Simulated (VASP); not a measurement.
# TiAlF (P4/mmm) in VASP: notebook

The runs below take TiAlF through relaxation of cell and atoms, with PBE.

All numbers are computed with VASP 6.6.1; they aren't measurements. Logs are shortened: lines on timing, memory, paths and dates and some standing lists are left out, and cuts for length are marked.

### 1 The cell of the first run

Symmetry: P4/mmm, No. 123, tetragonal system. Conventional cell: a = 4.115 Å, b = 4.115 Å, c = 2.894 Å, α = 90.00°, β = 90.00°, γ = 90.00°. Within 1.9 Å of Ti (site symmetry 4/mmm) lie 2 F at 1.45 Å. Within 3.8 Å of Al (site symmetry 4/mmm) lie 2 Al at 2.89 Å and 4 F at 2.91 Å and 8 Ti at 3.25 Å. Within 1.9 Å of F (site symmetry 4/mmm) lie 2 Ti at 1.45 Å.

The cell was generated, and may not be a known phase.

### 2 Relaxation of cell and atoms, PBE, collinear spin

INCAR reads:

```
PREC = Accurate ; ENCUT = 600
EDIFF = 1E-6 ; ISMEAR = 0
SIGMA = 0.1 ; LREAL = F
LASPH = T ; NELM = 150
ALGO = Normal ; ISIF = 3
LWAVE = F ; LCHARG = F
ISPIN = 2 ; MAGMOM = 1 0 0
LORBIT = 11 ; LMAXMIX = 4
GGA = PE ; IBRION = 2
NSW = 90 ; EDIFFG = -0.04
```

KPOINTS reads:

```
regular mesh
0
Gamma
  4 4 6
```

POSCAR reads:

```
TiAlF
1.0
    4.1154570800      0.0000000000      0.0000000000
    0.0000000000      4.1154570800      0.0000000000
    0.0000000000      0.0000000000      2.8937855100
Ti Al F
1 1 1
Direct
    0.5000000000      0.5000000000      0.5000000000
    0.0000000000      0.0000000000      0.0000000000
    0.5000000000      0.5000000000      0.0000000000
```

Potentials or basis: VASP PAW PBE potentials, release 64 (Ti_sv, Al, F).

Launch:

```console
> cat potpaw_PBE.64/Ti_sv/POTCAR potpaw_PBE.64/Al/POTCAR potpaw_PBE.64/F/POTCAR > POTCAR
> mpirun -np 1 vasp_std > vasp.out
```

OUTCAR:

```text
PREC = Accurate
   ENCUT = 600
   EDIFF = 1E-6
   ISMEAR = 0
   LREAL = F
   LASPH = T
   NELM = 150
   ISIF = 3
   ISPIN = 2
   LORBIT = 11
   GGA = PE
   IBRION = 2
   NSW = 90
   EDIFFG = -0.04

 ion  position               nearest neighbor table
   1  0.500  0.500  0.500-   3 1.45   3 1.45
   2  0.000  0.000  0.000-
   3  0.500  0.500  0.000-   1 1.45   1 1.45

  LATTYP: Found a simple tetragonal cell.
 ALAT       =     4.1154570800
 C/A-ratio  =     0.7031504530

  Lattice vectors:

 A1 = (   4.1154570800,   0.0000000000,   0.0000000000)
 A2 = (   0.0000000000,   4.1154570800,   0.0000000000)
 A3 = (   0.0000000000,   0.0000000000,   2.8937855100)

Analysis of symmetry for initial positions (statically):
=====================================================================
 Subroutine PRICEL returns:
 Original cell was already a primitive cell.

 Routine SETGRP: Setting up the symmetry group for a
 simple tetragonal supercell.

 Subroutine GETGRP returns: Found 16 space group operations
 (whereof 16 operations were pure point group operations)
 out of a pool of 16 trial point group operations.

The static configuration has the point symmetry D_4h.

Analysis of symmetry for dynamics (positions and initial velocities):
=====================================================================
 Subroutine PRICEL returns:
 Original cell was already a primitive cell.

 Routine SETGRP: Setting up the symmetry group for a
 simple tetragonal supercell.

 Subroutine GETGRP returns: Found 16 space group operations
 (whereof 16 operations were pure point group operations)
 out of a pool of 16 trial point group operations.

The dynamic configuration has the point symmetry D_4h.

Analysis of structural, dynamic, and magnetic symmetry:
=====================================================================
 Subroutine PRICEL returns:
 Original cell was already a primitive cell.

 Routine SETGRP: Setting up the symmetry group for a
 simple tetragonal supercell.

 Subroutine GETGRP returns: Found 16 space group operations
 (whereof 16 operations were pure point group operations)
 out of a pool of 16 trial point group operations.

The overall configuration has the point symmetry D_4h.

 Subroutine INISYM returns: Found 16 space group operations
 (whereof 16 operations are pure point group operations),
 and found     1 'primitive' translations

----------------------------------------------------------------------------------------

                                     Primitive cell

  volume of cell :      49.0120

  direct lattice vectors                    reciprocal lattice vectors
     4.115457080  0.000000000  0.000000000     0.242986376  0.000000000  0.000000000
     0.000000000  4.115457080  0.000000000     0.000000000  0.242986376  0.000000000
     0.000000000  0.000000000  2.893785510     0.000000000  0.000000000  0.345568114

  length of vectors
     4.115457080  4.115457080  2.893785510     0.242986376  0.242986376  0.345568114

  position of ions in fractional coordinates (direct lattice)
     0.500000000  0.500000000  0.500000000
     0.000000000  0.000000000  0.000000000
     0.500000000  0.500000000  0.000000000

  ion indices of the primitive-cell ions
   primitive index   ion index
                 1           1
                 2           2
                 3           3

----------------------------------------------------------------------------------------

 KPOINTS: regular mesh

Automatic generation of k-mesh.
 Grid dimensions read from file:
 generate k-points for:    4    4    6

 Generating k-lattice:

  Cartesian coordinates                     Fractional coordinates (reciprocal lattice)
     0.060746594  0.000000000  0.000000000     0.250000000  0.000000000  0.000000000
     0.000000000  0.060746594  0.000000000     0.000000000  0.250000000  0.000000000
     0.000000000  0.000000000  0.057594686     0.000000000  0.000000000  0.166666667

  Length of vectors
     0.060746594  0.060746594  0.057594686

  Shift w.r.t. Gamma in fractional coordinates (k-lattice)
     0.000000000  0.000000000  0.000000000

 Subroutine IBZKPT returns following result:
 ===========================================

 Found     24 irreducible k-points:

 Following reciprocal coordinates:
            Coordinates               Weight
  0.000000  0.000000  0.000000      1.000000
  0.250000  0.000000  0.000000      4.000000
  0.500000  0.000000  0.000000      2.000000
  0.250000  0.250000  0.000000      4.000000
  0.500000  0.250000  0.000000      4.000000
  0.500000  0.500000  0.000000      1.000000
[... 16 lines left out ...]
  0.500000  0.250000  0.500000      4.000000
  0.500000  0.500000  0.500000      1.000000
   k-points           NKPTS =     24   k-points in BZ     NKDIM =     24   number of bands    NBANDS=     16
   number of dos      NEDOS =    301   number of ions     NIONS =      3
   total plane-waves  NPLWV =  31104
   dimension x,y,z NGX =    36 NGY =   36 NGZ =   24
   dimension x,y,z NGXF=    72 NGYF=   72 NGZF=   48
   ions per type =               1   1   1
   NGX,Y,Z   is equivalent  to a cutoff of  14.54, 14.54, 13.79 a.u.
   NGXF,Y,Z  is equivalent  to a cutoff of  29.08, 29.08, 27.58 a.u.
 SYSTEM =  unknown system
   PREC   = accura    normal or accurate (medium, high low for compatibility)
   ISTART =      0    job   : 0-new  1-cont  2-samecut
   ICHARG =      2    charge: 1-file 2-atom 10-const
   ISPIN  =      2    spin polarized calculation?
   LNONCOLLINEAR =      F non collinear calculations
   LSORBIT =      F    spin-orbit coupling
   LASPH  =      T    aspherical Exc in radial PAW
   ENCUT  =  600.0 eV  44.10 Ry    6.64 a.u.   8.22  8.22  5.78*2*pi/ulx,y,z
   NELM   =    150;   NELMIN=  2; NELMDL= -5     # of ELM steps
   EDIFF  = 0.1E-05   stopping-criterion for ELM
   LREAL  =      F    real-space projection
   EDIFFG = -.4E-01   stopping-criterion for IOM
   NSW    =     90    number of steps for IOM
   IBRION =      2    ionic relax: 0-MD 1-quasi-New 2-CG
   NFREE  =      1    steps in history (QN), initial steepest desc. (CG)
   ISIF   =      3    stress and relaxation
   ISYM   =      2    0-nonsym 1-usesym 2-fastsym
   POTIM  = 0.5000    time-step for ionic-motion
   TEBEG  =    0.0;   TEEND  =   0.0 temperature during run
   PSTRESS=    0.0 pullay stress
   NELECT =      22.0000    total number of electrons
   NUPDOWN=      -1.0000    fix difference up-down
   EMIN   =  10.00;   EMAX   =-10.00  energy-range for DOS
   EFERMI =   0.00;   METHOD = LEGACY
   ISMEAR =     0;   SIGMA  =   0.10  broadening in eV -4-tet -1-fermi 0-gaus
   EFERMI_NEDOS =   21; number of points for ismear=-14 and -15
   IALGO  =     38    algorithm
   IMIX   =      4    mixing-type and parameters
     AMIX     =   0.40;   BMIX     =  1.00
     AMIX_MAG =   1.60;   BMIX_MAG =  1.00
  volume/ion in A,a.u.               =      16.34       110.25
  Fermi-wavevector in a.u.,A,eV,Ry     =   1.253473  2.368720 21.377391  1.571194
  Thomas-Fermi vector in A             =   2.387324
   LORBIT       =     11    0 simple, 1 ext, 2 COOP (PROOUT), +10 PAW based schemes
   GGA     = PE    functional components
   LHFCALC =     F    Hartree Fock is set to
   AEXX    =    0.0000 exact exchange contribution
   IVDW    =     0    specifies the selected vdW correction
   LEPSILON=     F    determine dielectric tensor
   LRPA    =     F    only Hartree local field effects (RPA)
 conjugate gradient relaxation of ions
 spin polarized calculation
 Gauss-broadening in eV      SIGMA  =   0.10
  energy-cutoff  :      600.00
  volume of cell :       49.01
 maximum number of plane-waves:      1664
 NGX is ok and might be reduce to    36

--------------------------------------- Ionic step        1  -------------------------------------------

 number of electron      22.0000002 magnetization      -0.0133916

 number of electron      22.0000002 magnetization       0.5340293

 Free energy of the ion-electron system (eV)
  ---------------------------------------------------
  ext. energy  EPLUGINS =         0.00000000
  ---------------------------------------------------
  free energy    TOTEN  =        -5.83683851 eV

  energy without entropy =       -5.82778811  energy(sigma->0) =       -5.83231331

------------------------ aborting loop because EDIFF is reached ----------------------------------------

  FORCE on cell =-STRESS in cart. coord.  units (eV):
  Direction    XX          YY          ZZ          XY          YZ          ZX
  --------------------------------------------------------------------------------------
  -------------------------------------------------------------------------------------
  Total       -0.4368754     -0.4368754     83.5951508      0.0000000      0.0000000     -0.0000000
  in kB      -14.2812336    -14.2812336   2732.6825053      0.0000000      0.0000000     -0.0000000
  external PRESSURE =     901.3733461 kB  Pullay stress =       0.0000000 kB
[... 1933 lines left out ...]
      3     -27.8209      1.00000
      4     -27.8209      1.00000
      5     -20.2144      1.00000
      6      -4.0273      1.00000
[... 8 lines left out ...]
     15       7.8527      0.00000
     16       9.6688      0.00000

[... ionic steps 4 to 16 ...]

--------------------------------------- Ionic step       17  -------------------------------------------

 number of electron      21.9999990 magnetization      -0.0000701

------------------------ aborting loop because EDIFF is reached ----------------------------------------
[... 69 lines left out ...]
--------------------------------------- Ionic step       19  -------------------------------------------

 number of electron      22.0000005 magnetization      -0.0001825

 Free energy of the ion-electron system (eV)
  ---------------------------------------------------
  ext. energy  EPLUGINS =         0.00000000
  ---------------------------------------------------
  free energy    TOTEN  =       -15.27711207 eV

  energy without entropy =      -15.26107151  energy(sigma->0) =      -15.26909179

 E-fermi :   6.9874     XC(G=0): -10.4142

 val. band max:        6.9684837155   @ k =   0.5000   0.0000   0.5000
 cond. band min:       7.0206878471   @ k =   0.2500   0.2500   0.0000
 fundamental gap:      0.0522041316
 Fermi energy:         6.9873782855
[... 945 lines left out ...]
  FREE ENERGIE OF THE ION-ELECTRON SYSTEM (eV)
  ---------------------------------------------------
  free  energy   TOTEN  =       -15.2771120687 eV

  energy  without entropy=      -15.2610715074  energy(sigma->0) =      -15.26909179

 reached required accuracy - stopping structural energy minimisation

 total charge

# of ion       s       p       d       tot
------------------------------------------
    1        2.158   6.076   1.876  10.110
    2        0.520   0.232   0.000   0.752
    3        1.775   4.376   0.000   6.151
--------------------------------------------------
tot          4.452  10.684   1.876  17.012

 magnetization (x)

# of ion       s       p       d       tot
------------------------------------------
    1       -0.000  -0.000  -0.000  -0.000
    2        0.000   0.000   0.000   0.000
    3        0.000   0.000   0.000   0.000
--------------------------------------------------
tot          0.000   0.000  -0.000  -0.000
```

It took 24 min on 1 thread of Intel Xeon 8259CL, shared host; peak memory 0.24 GiB.

What came out:

```
Free energy                                           : -15.2771 eV
Relaxed volume                                        : 15.53 Å³/atom
Relaxed cell                                          : a = 3.402 Å, b = 3.402 Å, c = 4.026 Å, α = 90.00°, β = 90.00°, γ = 90.00°
Space group after relaxing (to 0.1 Å)                 : P4/mmm (No. 123)
Pressure after relaxing                               : 0.0 GPa
Band gap on the k mesh                                : zero (filled and empty bands overlap)
Net moment                                            : 0.00 μB per cell
Valence electrons inside the program's atomic spheres : Ti 10.11; Al 0.75; F 6.15
```

Final structure:
```
CELL_PARAMETERS angstrom
3.40229 0.00000 0.00000
0.00000 3.40229 0.00000
0.00000 0.00000 4.02579
ATOMIC_POSITIONS crystal
Ti 0.50000 0.50000 0.50000
Al 0.00000 0.00000 0.00000
F 0.50000 0.50000 0.00000
```

Levels at points of the mesh, in eV from the Fermi level:
Spin up:
| k point | band 8 | band 9 | band 10 | band 11 | band 12 | band 13 | band 14 | band 15 |
| --- | --- | --- | --- | --- | --- | --- | --- | --- |
| (0.00, 0.00, 0.00) | -8.43 | -6.71 | -0.86 | 0.57 | 0.57 | 0.61 | 1.47 | 1.75 |
| (0.50, 0.00, 0.00) | -8.31 | -2.86 | -2.56 | -1.24 | 0.46 | 0.73 | 1.52 | 1.92 |
| (0.50, 0.50, 0.00) | -8.42 | -3.94 | -0.47 | -0.47 | 1.03 | 1.03 | 1.76 | 1.92 |
| (0.00, 0.00, 0.50) | -8.63 | -4.79 | -4.11 | -0.50 | 1.27 | 1.27 | 1.52 | 3.80 |
| (0.50, 0.00, 0.50) | -8.51 | -1.92 | -1.62 | -1.23 | -0.02 | 0.73 | 1.41 | 1.97 |
| (0.50, 0.50, 0.50) | -9.53 | -2.03 | -1.77 | 0.30 | 0.30 | 1.93 | 1.93 | 1.94 |
Spin down:
| k point | band 7 | band 8 | band 9 | band 10 | band 11 | band 12 | band 13 | band 14 | band 15 | band 16 |
| --- | --- | --- | --- | --- | --- | --- | --- | --- | --- | --- |
| (0.00, 0.00, 0.00) | -8.43 | -8.43 | -6.71 | -0.86 | 0.57 | 0.57 | 0.61 | 1.47 | 1.75 | 4.33 |
| (0.50, 0.00, 0.00) | -8.52 | -8.31 | -2.86 | -2.56 | -1.24 | 0.46 | 0.73 | 1.52 | 1.92 | 5.27 |
| (0.50, 0.50, 0.00) | -9.33 | -8.42 | -3.94 | -0.47 | -0.47 | 1.03 | 1.03 | 1.76 | 1.92 | 2.08 |
| (0.00, 0.00, 0.50) | -8.63 | -8.63 | -4.79 | -4.11 | -0.50 | 1.27 | 1.27 | 1.52 | 3.80 | 4.99 |
| (0.50, 0.00, 0.50) | -9.89 | -8.51 | -1.92 | -1.62 | -1.23 | -0.02 | 0.73 | 1.41 | 1.97 | 2.34 |
| (0.50, 0.50, 0.50) | -9.53 | -9.53 | -2.03 | -1.77 | 0.30 | 0.30 | 1.93 | 1.93 | 1.93 | 2.95 |

Caveat: the k points lie up to 0.46 Å⁻¹ apart in the final cell, too coarse for converged energies and pressures of a metal; a cell axis changed by over 15 % at a fixed basis, so the end point is rough.

### 3 Relaxation of cell and atoms, PBE

This run uses another cell than the first one, of 15.13 Å³/atom.

INCAR reads:

```
SYSTEM = TiAlF
PREC = Accurate ; ENCUT = 600
EDIFF = 1E-7 ; ISMEAR = 0
SIGMA = 0.1 ; LREAL = .False.
LASPH = .True. ; NELM = 60
ALGO = Normal ; ISIF = 3
LWAVE = .False. ; LCHARG = .False.
GGA = PE ; IBRION = 2
NSW = 100 ; EDIFFG = -0.01
```

KPOINTS reads:

```
Automatic mesh
0
Gamma
  14 14 12
  0 0 0
```

POSCAR reads:

```
TiAlF
1.0
    3.2699639501      0.0000000000      0.0000000000
    0.0000000000      3.2699639501      0.0000000000
    0.0000000000      0.0000000000      4.2446589571
Ti Al F
1 1 1
Direct
    0.5000000000      0.5000000000      0.5000000000
    0.0000000000      0.0000000000      0.0000000000
    0.5000000000      0.5000000000      0.0000000000
```

Potentials or basis: VASP PAW PBE potentials, release 64 (Ti_sv, Al, F).

Launch:

```console
> cat potpaw_PBE.64/Ti_sv/POTCAR potpaw_PBE.64/Al/POTCAR potpaw_PBE.64/F/POTCAR > POTCAR
> mpirun -np 1 vasp_std > vasp.out
```

Run time: 18 min. Hardware: 1 thread of Intel Xeon 8259CL, shared host; peak memory 0.38 GiB.

Results (log left out):

| Item | Value |
| --- | --- |
| Free energy | -15.4754 eV |
| Relaxed volume | 15.21 Å³/atom |
| Relaxed cell | a = 3.287 Å, b = 3.287 Å, c = 4.224 Å, α = 90.00°, β = 90.00°, γ = 90.00° |
| Space group after relaxing (to 0.1 Å) | P4/mmm (No. 123) |
| Energy gained by relaxing | 0.3 meV/atom |
| Ionic steps | 5 |
| Pressure after relaxing | -0.1 GPa |
| Band gap on the k mesh | zero (bands 11 and 12 overlap by 0.41 eV) |

Step by step:
```csv
step,energy change (eV),largest force (eV/Å),pressure (GPa),volume (Å³)
1,0.0000,0.0000,0.04,45.39
2,-0.0005,0.0000,0.12,45.41
3,-0.0007,0.0000,0.21,45.44
4,-0.0007,0.0000,0.22,45.44
5,-0.0008,0.0000,-0.08,45.63
```

Final structure:
```
Ti Al F
1.0
     3.28667    0.00000    0.00000
     0.00000    3.28667    0.00000
     0.00000    0.00000    4.22418
Ti Al F
1 1 1
Direct
  0.50000 0.50000 0.50000
  0.00000 0.00000 0.00000
  0.50000 0.50000 0.00000
```

Levels at points of the mesh, in eV from the Fermi level:
| k point | band 7 | band 8 | band 9 | band 10 | band 11 | band 12 | band 13 | band 14 | band 15 |
| --- | --- | --- | --- | --- | --- | --- | --- | --- | --- |
| (0.00, 0.00, 0.00) | -8.58 | -8.58 | -6.75 | -0.93 | 0.04 | 0.63 | 0.63 | 1.05 | 1.63 |
| (0.50, 0.00, 0.00) | -8.74 | -8.44 | -2.61 | -2.48 | -1.66 | 0.62 | 0.84 | 1.05 | 2.09 |
| (0.50, 0.50, 0.00) | -9.65 | -8.59 | -3.80 | -0.66 | -0.66 | 1.37 | 1.37 | 1.56 | 1.82 |
| (0.00, 0.00, 0.50) | -8.70 | -8.70 | -5.05 | -4.19 | -0.66 | 1.14 | 1.14 | 1.66 | 3.02 |
| (0.50, 0.00, 0.50) | -9.72 | -8.56 | -2.04 | -1.71 | -1.29 | -0.12 | 0.79 | 1.30 | 1.97 |
| (0.50, 0.50, 0.50) | -9.79 | -9.55 | -2.13 | -1.78 | 0.03 | 0.03 | 1.93 | 1.93 | 2.11 |

The gap in the log of VASP goes by the Fermi energy; the results here count the filled bands.